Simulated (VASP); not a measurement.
CuI:

```
Cu I
1.0
    -0.03971    2.63370    3.12959
     3.19097   -0.07331    3.16319
     3.21496    2.69129   -0.09730
Cu I
1 1
Direct
  0.74849 0.75059 0.75113
  0.00151 0.99941 0.99887
```

This cell differs from its parent crystal: cell sheared at random, sigma 0.1, atoms nudged by 0.01 Å.

```yaml
Program: VASP 6.6.1
Task: relaxation of cell and atoms
Functional: PBE
Potentials_or_basis: VASP PAW PBE potentials, release 64 (Cu, I)
Cutoff: 600 eV
k_mesh: 8 × 8 × 8
Occupations: gaussian, width 0.05 eV
Spin: no spin polarisation
```

At the start: pressure 0.3 GPa; volume 27.78 Å³/atom.

**Question.** Where does the relaxation end?

**Answer.** Over 19 steps the energy falls by 33.6 meV/atom and the volume is 28.14 Å³/atom (+1.3 %); space group F-43m (No. 216, to 0.05 Å).

Step by step:
```csv
step,energy change (eV),largest force (eV/Å),pressure (GPa),volume (Å³)
1,0.0000,0.1848,0.32,55.55
2,-0.0232,0.0434,-0.08,55.98
3,-0.0312,0.1282,-0.29,56.53
4,-0.0317,0.0998,-0.32,56.43
5,-0.0442,0.0978,0.03,56.06
6,-0.0572,0.1261,1.15,54.77
7,-0.0643,0.0673,0.55,55.49
8,-0.0654,0.0338,0.13,56.03
9,-0.0654,0.0392,0.13,55.92
10,-0.0654,0.0425,0.28,55.87
11,-0.0654,0.0406,0.20,55.90
12,-0.0663,0.0256,0.20,55.98
13,-0.0668,0.0271,0.03,56.22
14,-0.0670,0.0163,0.01,56.15
15,-0.0670,0.0152,0.09,56.13
16,-0.0670,0.0159,0.04,56.14
17,-0.0671,0.0078,0.05,56.20
18,-0.0671,0.0062,0.02,56.29
19,-0.0671,0.0043,-0.01,56.27
```

Final structure:
```xyz
2
Lattice="-0.0019 3.0449 3.0390 3.0371 0.0041 3.0483 3.0355 3.0377 -0.0087" Properties=species:S:1:pos:R:3 pbc="T T T"
Cu    4.5531    4.5651    4.5576
I     3.0354    3.0376   -0.0074
```

Caveat: the cell differs from its parent crystal (cell sheared at random, sigma 0.1, atoms nudged by 0.01 Å).

The PBE cell relaxation behind this (2 atoms in its input) took 56 min on one MPI rank of AMD EPYC 7R43 (Zen 3). Launch command: `mpirun -np 1 vasp_std > vasp.out`. The host was shared with other jobs, which can slow a run.
